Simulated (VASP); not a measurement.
# CeCuSe3 (I4mm) in VASP: notebook

CeCuSe3 is run at these levels: PBE, LDA+U; tasks: single point.

Program: VASP 6.6.1. These are calculated values, not measurements. Logs are shortened: lines on timing, memory, paths and dates and some standing lists are left out, and cuts for length are marked.

## (1) The cell of the first run

The structure is tetragonal, space group I4mm (No. 107). The conventional cell has a = 4.649 Å, b = 4.649 Å, c = 11.420 Å, α = 90.00°, β = 90.00°, γ = 90.00°. Within 4.7 Å of Ce (site symmetry 4mm) lie 13 Se at 3.54 to 4.41 Å and 5 Cu at 3.54 to 4.40 Å and 4 Ce at 4.65 Å. Cu (site symmetry 4mm) has 5 Se at 2.61 to 2.80 Å within 3.4 Å. Within 3.7 Å of Se (site symmetry 2mm) lie 6 Se at 2.79 to 3.29 Å and 2 Cu at 2.80 Å and 4 Ce at 3.68 to 3.69 Å. Se (site symmetry 4mm) has 1 Cu at 2.61 Å and 4 Se at 2.79 Å and 4 Ce at 3.54 Å within 3.6 Å.

## (2) Single point, PBE

Input file INCAR:

```
SYSTEM = CeCuSe3
  ALGO = Normal
  EDIFF = 1E-6
  ENCUT = 520
  GGA = PE
  ISIF = 2
  ISMEAR = 1
  LASPH = .True.
  LCHARG = .False.
  LREAL = .False.
  LWAVE = .False.
  NBANDS = 28
  NELM = 100
  PREC = Accurate
  SIGMA = 0.0893
```

Input file KPOINTS:

```
k-points
0
Gamma
  4 4 4
  0 0 0
```

Input file POSCAR:

```
CeCuSe3
1.0
    0.0000000000      4.6487720000      0.0000000000
    4.6487720000      0.0000000000      0.0000000000
    2.3243860000      2.3243860000     -5.7100010000
Ce Cu Se
1 1 3
Direct
    0.1365000000      0.1365000000      0.7270000000
    0.5221000000      0.5221000000      0.9558000000
    0.8858000000      0.3858000000      0.2284000000
    0.3858000000      0.8858000000      0.2284000000
    0.7504000000      0.7504000000      0.4992000000
```

Potentials or basis: VASP PAW PBE potentials, release 64 (Ce, Cu, Se).

Started as:

```bash
> cat potpaw_PBE.64/Ce/POTCAR potpaw_PBE.64/Cu/POTCAR potpaw_PBE.64/Se/POTCAR > POTCAR
> mpirun -np 1 vasp_std > vasp.out
```

OUTCAR:

```text
SYSTEM = CeCuSe3
   EDIFF = 1E-6
   ENCUT = 520
   GGA = PE
   ISIF = 2
   ISMEAR = 1
   LASPH = .True.
   LREAL = .False.
   NELM = 100
   PREC = Accurate

 ion  position               nearest neighbor table
   1  0.136  0.136  0.727-
   2  0.522  0.522  0.956-   5 2.61
   3  0.886  0.386  0.228-   5 2.79   5 2.79
   4  0.386  0.886  0.228-   5 2.79   5 2.79
   5  0.750  0.750  0.499-   2 2.61   3 2.79   4 2.79   3 2.79   4 2.79

  LATTYP: Found a body centered tetragonal cell.
 ALAT       =     4.6487720000
 C/A-ratio  =     2.4565631526

  Lattice vectors:

 A1 = (  -2.3243860000,   2.3243860000,   5.7100010000)
 A2 = (   2.3243860000,  -2.3243860000,   5.7100010000)
 A3 = (   2.3243860000,   2.3243860000,  -5.7100010000)

Analysis of symmetry for initial positions (statically):
=====================================================================
 Subroutine PRICEL returns:
 Original cell was already a primitive cell.

 Routine SETGRP: Setting up the symmetry group for a
 body centered tetragonal supercell.

 Subroutine GETGRP returns: Found  8 space group operations
 (whereof  8 operations were pure point group operations)
 out of a pool of 16 trial point group operations.

The static configuration has the point symmetry C_4v.

Analysis of symmetry for dynamics (positions and initial velocities):
=====================================================================
 Subroutine PRICEL returns:
 Original cell was already a primitive cell.

 Routine SETGRP: Setting up the symmetry group for a
 body centered tetragonal supercell.

 Subroutine GETGRP returns: Found  8 space group operations
 (whereof  8 operations were pure point group operations)
 out of a pool of 16 trial point group operations.

The dynamic configuration has the point symmetry C_4v.

 Subroutine INISYM returns: Found  8 space group operations
 (whereof  8 operations are pure point group operations),
 and found     1 'primitive' translations

----------------------------------------------------------------------------------------

                                     Primitive cell

  volume of cell :     123.3993

  direct lattice vectors                    reciprocal lattice vectors
     0.000000000  4.648772000  0.000000000     0.000000000  0.215110571  0.087565659
[... 78 lines left out ...]
   ENCUT  =  520.0 eV  38.22 Ry    6.18 a.u.   8.64  8.64 12.25*2*pi/ulx,y,z
   NELM   =    100;   NELMIN=  2; NELMDL= -5     # of ELM steps
   EDIFF  = 0.1E-05   stopping-criterion for ELM
   LREAL  =      F    real-space projection
   EDIFFG = 0.1E-04   stopping-criterion for IOM
   NSW    =      0    number of steps for IOM
   IBRION =     -1    ionic relax: 0-MD 1-quasi-New 2-CG
   NFREE  =      0    steps in history (QN), initial steepest desc. (CG)
   ISIF   =      2    stress and relaxation
   ISYM   =      2    0-nonsym 1-usesym 2-fastsym
   POTIM  = 0.5000    time-step for ionic-motion
   TEBEG  =    0.0;   TEEND  =   0.0 temperature during run
   PSTRESS=    0.0 pullay stress
   NELECT =      41.0000    total number of electrons
   NUPDOWN=      -1.0000    fix difference up-down
   EMIN   =  10.00;   EMAX   =-10.00  energy-range for DOS
   EFERMI =   0.00;   METHOD = LEGACY
   ISMEAR =     1;   SIGMA  =   0.09  broadening in eV -4-tet -1-fermi 0-gaus
   EFERMI_NEDOS =   21; number of points for ismear=-14 and -15
   IALGO  =     38    algorithm
   IMIX   =      4    mixing-type and parameters
     AMIX     =   0.40;   BMIX     =  1.00
     AMIX_MAG =   1.60;   BMIX_MAG =  1.00
  volume/ion in A,a.u.               =      24.68       166.55
  Fermi-wavevector in a.u.,A,eV,Ry     =   1.133875  2.142713 17.492640  1.285673
  Thomas-Fermi vector in A             =   2.270578
   LORBIT       =      0    0 simple, 1 ext, 2 COOP (PROOUT), +10 PAW based schemes
   GGA     = PE    functional components
   LHFCALC =     F    Hartree Fock is set to
   AEXX    =    0.0000 exact exchange contribution
   IVDW    =     0    specifies the selected vdW correction
   LEPSILON=     F    determine dielectric tensor
   LRPA    =     F    only Hartree local field effects (RPA)
 non-spin polarized calculation
 Methfessel and Paxton  Order N= 1 SIGMA  =   0.09
  energy-cutoff  :      520.00
  volume of cell :      123.40
 maximum number of plane-waves:      3413
 NGX is ok and might be reduce to    36
   NGX = 17   NGY = 17   NGZ = 25

 number of electron      41.0000008 magnetization

 Free energy of the ion-electron system (eV)
  ---------------------------------------------------
  ext. energy  EPLUGINS =         0.00000000
  ---------------------------------------------------
  free energy    TOTEN  =       -20.70817368 eV

  energy without entropy =      -20.72617118  energy(sigma->0) =      -20.71417285

 E-fermi :   5.2236     XC(G=0):  -9.8960

 val. band max:        5.2215358727   @ k =  -0.2500  -0.2500   0.2500
 cond. band min:       5.2464168899   @ k =   0.0000   0.0000   0.0000
 fundamental gap:      0.0248810171
 Fermi energy:         5.2236060309

 k-point     1 :       0.0000    0.0000    0.0000
  band No.  band energies     occupation
      1     -30.1627      2.00000
      2     -12.9195      2.00000
      3     -12.9194      2.00000
      4     -12.9175      2.00000
      5      -9.7226      2.00000
      6      -6.7116      2.00000
[... 392 lines left out ...]
     27       5.4258     -0.00623
     28       5.5005     -0.00011

------------------------ aborting loop because EDIFF is reached ----------------------------------------

  FORCE on cell =-STRESS in cart. coord.  units (eV):
  Direction    XX          YY          ZZ          XY          YZ          ZX
  --------------------------------------------------------------------------------------
  -------------------------------------------------------------------------------------
  Total       -1.1777785     -1.1777785     -8.6558161      0.0000000     -0.0000000      0.0000000
  in kB      -15.2919027    -15.2919027   -112.3843721      0.0000000     -0.0000000      0.0000000
  external PRESSURE =     -47.6560591 kB  Pullay stress =       0.0000000 kB

 VOLUME and BASIS-vectors are now :
 -----------------------------------------------------------------------------
  energy-cutoff  :      520.00
  volume of cell :      123.40
      direct lattice vectors                 reciprocal lattice vectors
     0.000000000  4.648772000  0.000000000     0.000000000  0.215110571  0.087565659
     4.648772000  0.000000000  0.000000000     0.215110571  0.000000000  0.087565659
     2.324386000  2.324386000 -5.710001000     0.000000000  0.000000000 -0.175131318

 POSITION                                       TOTAL-FORCE (eV/Angst)
 -----------------------------------------------------------------------------------
      2.32439      2.32439     -4.15117        -0.000000     -0.000000      0.050140
      4.64877      4.64877     -5.45762        -0.000000     -0.000000     -0.094445
      2.32439      4.64877     -1.30416        -0.000000     -0.000000      1.888410
      4.64877      2.32439     -1.30416        -0.000000     -0.000000      1.888410
      4.64877      4.64877     -2.85043         0.000000      0.000000     -3.732515
 -----------------------------------------------------------------------------------
    total drift:                                0.000044      0.000044      0.000467

  FREE ENERGIE OF THE ION-ELECTRON SYSTEM (eV)
  ---------------------------------------------------
  free  energy   TOTEN  =       -20.7081736820 eV

  energy  without entropy=      -20.7261711829  energy(sigma->0) =      -20.71417285
```

Run time: 3.9 min. Hardware: 1 thread of Intel Xeon Platinum 8375C at 2.90GHz (Ice Lake), shared host; peak memory 0.29 GiB.

What came out:

* Free energy: -20.7082 eV
* Pressure: -4.8 GPa
* Largest force: 3.733 eV/Å
* Band gap on the k mesh: zero (an odd number of electrons rules out a gap without spin polarisation)

Forces on the atoms (eV/Å):
```
Ce   0.000  0.000  0.050
Cu   0.000  0.000 -0.094
Se   0.000  0.000  1.888
Se   0.000  0.000  1.888
Se   0.000  0.000 -3.733
```

Levels at points of the mesh, in eV from the Fermi level:
```tsv
k point	band 17	band 18	band 19	band 20	band 21	band 22	band 23	band 24	band 25	band 26
(0.00, 0.00, 0.00)	-1.72	-1.72	-1.39	0.02	0.02	0.10	0.15	0.17	0.17	0.18
(0.50, 0.00, 0.00)	-1.99	-1.80	-0.89	-0.47	-0.06	0.07	0.12	0.15	0.16	0.21
(0.50, 0.50, 0.00)	-1.22	-0.73	-0.31	0.06	0.06	0.07	0.13	0.16	0.24	0.27
(0.00, 0.00, 0.50)	-1.32	-0.86	-0.86	-0.18	-0.18	-0.03	0.15	0.16	0.16	0.20
```

Caveat: the k points lie up to 0.36 Å⁻¹ apart, too coarse for converged energies and pressures of a metal; spin-orbit coupling is left out, which moves the levels of the heavy elements; the run has no spin polarisation; semilocal functionals describe open f shells poorly, which spoils levels, moments and volumes; forces of over 1 eV/Å act on the atoms, so gaps and moduli don't describe the material at rest.

## (3) Single point, LDA+U

Input file INCAR:

```
PREC = Accurate ; ENCUT = 520
EDIFF = 1E-7 ; ISMEAR = 1
SIGMA = 0.0893 ; LREAL = False
LASPH = True ; NELM = 150
ALGO = Normal ; ISIF = 2
LWAVE = False ; LCHARG = True
LMAXMIX = 6 ; LDAU = True
LDAUTYPE = 2 ; LDAUL = 3 -1 -1
LDAUU = 5 0 0 ; LDAUJ = 0 0 0
LDAUPRINT = 1 ; GGA = CA
LELF = True ; LVHAR = True
NBANDS = 28
```

Input file KPOINTS:

```
Automatic mesh
0
Gamma
  4 4 4
```

POSCAR is that of step 2.

Potentials or basis: VASP PAW LDA potentials, release 64 (Ce, Cu, Se).

Started as:

```bash
> cat potpaw_LDA.64/Ce/POTCAR potpaw_LDA.64/Cu/POTCAR potpaw_LDA.64/Se/POTCAR > POTCAR
> mpirun -np 1 vasp_std > vasp.out
```

OUTCAR:

```text
PREC = Accurate
   ENCUT = 520
   EDIFF = 1E-7
   ISMEAR = 1
   LREAL = False
   LASPH = True
   NELM = 150
   ISIF = 2
   GGA = CA

 ion  position               nearest neighbor table
   1  0.136  0.136  0.727-
   2  0.522  0.522  0.956-   5 2.61
   3  0.886  0.386  0.228-   5 2.79   5 2.79
   4  0.386  0.886  0.228-   5 2.79   5 2.79
   5  0.750  0.750  0.499-   2 2.61   3 2.79   4 2.79   3 2.79   4 2.79

  LATTYP: Found a body centered tetragonal cell.
 ALAT       =     4.6487720000
 C/A-ratio  =     2.4565631526

  Lattice vectors:

 A1 = (  -2.3243860000,   2.3243860000,   5.7100010000)
 A2 = (   2.3243860000,  -2.3243860000,   5.7100010000)
 A3 = (   2.3243860000,   2.3243860000,  -5.7100010000)

Analysis of symmetry for initial positions (statically):
=====================================================================
 Subroutine PRICEL returns:
 Original cell was already a primitive cell.

 Routine SETGRP: Setting up the symmetry group for a
 body centered tetragonal supercell.

 Subroutine GETGRP returns: Found  8 space group operations
 (whereof  8 operations were pure point group operations)
 out of a pool of 16 trial point group operations.

The static configuration has the point symmetry C_4v.

Analysis of symmetry for dynamics (positions and initial velocities):
[... 183 lines left out ...]
  o =  0.0210  v = -0.0015 -0.0000  0.0001 -0.0000 -0.0715 -0.0000 -0.9974  0.0000  0.0000  0.0000  0.0000  0.0000  0.0000  0.0000      0.0000  0.0000  0.0000  0.0000  0.0000  0.0000  0.0000  0.0000  0.0000  0.0000  0.0000  0.0000  0.0000  0.0000
  o =  0.2053  v =  0.0000  0.0000  0.0000  0.0000  0.0000  0.0000  0.0000  0.0000  0.0000  0.0000  0.0000 -0.9974 -0.0000  0.0715      0.0000  0.0000  0.0000  0.0000  0.0000  0.0000  0.0000  0.0000  0.0000  0.0000  0.0000  0.0000  0.0000  0.0000
  o =  0.2053  v =  0.0000  0.0000  0.0000  0.0000 -0.9974 -0.0000  0.0715  0.0000  0.0000  0.0000  0.0000  0.0000  0.0000  0.0000      0.0000  0.0000  0.0000  0.0000  0.0000  0.0000  0.0000  0.0000  0.0000  0.0000  0.0000  0.0000  0.0000  0.0000
  o =  0.2053  v =  0.0715 -0.0000  0.9974  0.0000  0.0000 -0.0000 -0.0000  0.0000  0.0000  0.0000  0.0000  0.0000  0.0000  0.0000      0.0000  0.0000  0.0000  0.0000  0.0000  0.0000  0.0000  0.0000  0.0000  0.0000  0.0000  0.0000  0.0000  0.0000
  o =  0.2053  v =  0.0000  0.0000  0.0000  0.0000  0.0000  0.0000  0.0000  0.0715 -0.0000  0.9974  0.0000  0.0000 -0.0000 -0.0000      0.0000  0.0000  0.0000  0.0000  0.0000  0.0000  0.0000  0.0000  0.0000  0.0000  0.0000  0.0000  0.0000  0.0000

 number of electron      41.0000009 magnetization

 Free energy of the ion-electron system (eV)
  ---------------------------------------------------
  ext. energy  EPLUGINS =         0.00000000
  ---------------------------------------------------
  free energy    TOTEN  =       -21.74606231 eV

  energy without entropy =      -21.74771397  energy(sigma->0) =      -21.74661287

 E-fermi :   5.1580     XC(G=0): -10.1664

 val. band max:        5.1438517038   @ k =   0.5000   0.2500  -0.0000
 cond. band min:       5.1655862886   @ k =   0.0000   0.0000   0.5000
 fundamental gap:      0.0217345849
 Fermi energy:         5.1579964686

 k-point     1 :       0.0000    0.0000    0.0000
  band No.  band energies     occupation
      1     -30.9651      2.00000
      2     -13.6830      2.00000
      3     -13.6830      2.00000
      4     -13.3961      2.00000
      5      -9.8069      2.00000
      6      -6.8018      2.00000
[... 392 lines left out ...]
     27       5.5315     -0.00000
     28       5.9038     -0.00000

------------------------ aborting loop because EDIFF is reached ----------------------------------------

  FORCE on cell =-STRESS in cart. coord.  units (eV):
  Direction    XX          YY          ZZ          XY          YZ          ZX
  --------------------------------------------------------------------------------------
  -------------------------------------------------------------------------------------
  Total       -5.1439855     -5.1439855    -12.6108334      0.0000000      0.0000000      0.0000000
  in kB      -66.7878774    -66.7878774   -163.7350637      0.0000000      0.0000000      0.0000000
  external PRESSURE =     -99.1036062 kB  Pullay stress =       0.0000000 kB

 VOLUME and BASIS-vectors are now :
 -----------------------------------------------------------------------------
  energy-cutoff  :      520.00
  volume of cell :      123.40
      direct lattice vectors                 reciprocal lattice vectors
     0.000000000  4.648772000  0.000000000     0.000000000  0.215110571  0.087565659
     4.648772000  0.000000000  0.000000000     0.215110571  0.000000000  0.087565659
     2.324386000  2.324386000 -5.710001000     0.000000000  0.000000000 -0.175131318

 POSITION                                       TOTAL-FORCE (eV/Angst)
 -----------------------------------------------------------------------------------
      2.32439      2.32439     -4.15117        -0.000000     -0.000000      0.000904
      4.64877      4.64877     -5.45762         0.000000      0.000000     -0.089983
      2.32439      4.64877     -1.30416         0.000000      0.000000      1.825381
      4.64877      2.32439     -1.30416         0.000000      0.000000      1.825381
      4.64877      4.64877     -2.85043        -0.000000     -0.000000     -3.561683
 -----------------------------------------------------------------------------------
    total drift:                                0.000038      0.000038     -0.000427

  FREE ENERGIE OF THE ION-ELECTRON SYSTEM (eV)
  ---------------------------------------------------
  free  energy   TOTEN  =       -21.7460623109 eV

  energy  without entropy=      -21.7477139733  energy(sigma->0) =      -21.74661287
```

OSZICAR:

```text
N       E                     dE             d eps       ncg     rms          rms(c)
DAV:   1     0.343088329026E+03    0.34309E+03   -0.16721E+04   728   0.153E+03
DAV:   2     0.391563111405E+02   -0.30393E+03   -0.28832E+03   816   0.315E+02
DAV:   3    -0.190107912132E+02   -0.58167E+02   -0.53895E+02  1128   0.135E+02
[... 13 lines left out ...]
DAV: 106    -0.217460634804E+02   -0.61759E-06   -0.16392E-05  1192   0.133E-02    0.113E-02
DAV: 107    -0.217460632964E+02    0.18399E-06   -0.60996E-05   944   0.164E-02    0.266E-02
DAV: 108    -0.217460627606E+02    0.53581E-06   -0.12801E-06   780   0.481E-03    0.144E-02
DAV: 109    -0.217460622794E+02    0.48118E-06   -0.45941E-06   896   0.450E-03    0.104E-02
DAV: 110    -0.217460623109E+02   -0.31503E-07   -0.11361E-07   452   0.176E-03
   1 F= -.21746062E+02 E0= -.21746613E+02  d E =0.165166E-02
```

stdout:

```text
POSCAR found type information on POSCAR CeCuSe
 POSCAR found :  3 types and       5 ions
 scaLAPACK will be used
 LDA part: xc-table for (Slater(with rela. corr.)+CA(PZ))
 , standard interpolation
 POSCAR, INCAR and KPOINTS ok, starting setup
 FFT: planning ... GRIDC
 FFT: planning ... GRID_SOFT
 FFT: planning ... GRID
 WAVECAR not read
 entering main loop
```

Wall time 5.9 min (1 thread of Intel Xeon Platinum 8375C at 2.90GHz (Ice Lake), shared host); peak memory 0.23 GiB.

Results:

| Quantity | Value |
| --- | --- |
| Free energy | -21.7461 eV |
| Pressure | -9.9 GPa |
| Largest force | 3.562 eV/Å |
| Band gap on the k mesh | zero (an odd number of electrons rules out a gap without spin polarisation) |

Forces on the atoms (eV/Å):
```
Ce   0.000  0.000  0.001
Cu   0.000  0.000 -0.090
Se   0.000  0.000  1.825
Se   0.000  0.000  1.825
Se   0.000  0.000 -3.562
```

Stress tensor (GPa, compression positive):
```
 -6.68   0.00   0.00
  0.00  -6.68   0.00
  0.00   0.00 -16.37
```

Levels at points of the mesh, in eV from the Fermi level:
| k point | band 17 | band 18 | band 19 | band 20 | band 21 | band 22 | band 23 | band 24 | band 25 | band 26 |
| --- | --- | --- | --- | --- | --- | --- | --- | --- | --- | --- |
| (0.00, 0.00, 0.00) | -1.73 | -1.73 | -1.47 | -0.03 | -0.03 | 0.44 | 0.44 | 0.71 | 0.71 | 0.75 |
| (0.50, 0.00, 0.00) | -2.06 | -1.85 | -0.98 | -0.54 | -0.02 | 0.09 | 0.10 | 0.40 | 0.42 | 0.76 |
| (0.50, 0.50, 0.00) | -1.30 | -0.78 | -0.35 | 0.07 | 0.09 | 0.28 | 0.38 | 0.43 | 0.67 | 0.69 |
| (0.00, 0.00, 0.50) | -1.33 | -0.89 | -0.89 | -0.20 | -0.20 | 0.01 | 0.12 | 0.12 | 0.15 | 0.37 |

Eigenvalues of the final occupation matrices:
| site | spin | trace | eigenvalues |
| --- | --- | --- | --- |
| site 1 f | 1 | 0.48 | 0.00 0.01 0.01 0.02 0.02 0.21 0.21 |
| site 1 f | 2 | 0.48 | 0.00 0.01 0.01 0.02 0.02 0.21 0.21 |

Caveat: the k points lie up to 0.36 Å⁻¹ apart, too coarse for converged energies and pressures of a metal; spin-orbit coupling is left out, which moves the levels of the heavy elements; the run has no spin polarisation; U without spin polarisation on a metal has little footing; forces of over 1 eV/Å act on the atoms, so gaps and moduli don't describe the material at rest.

(Continued in part 2 of 2.)
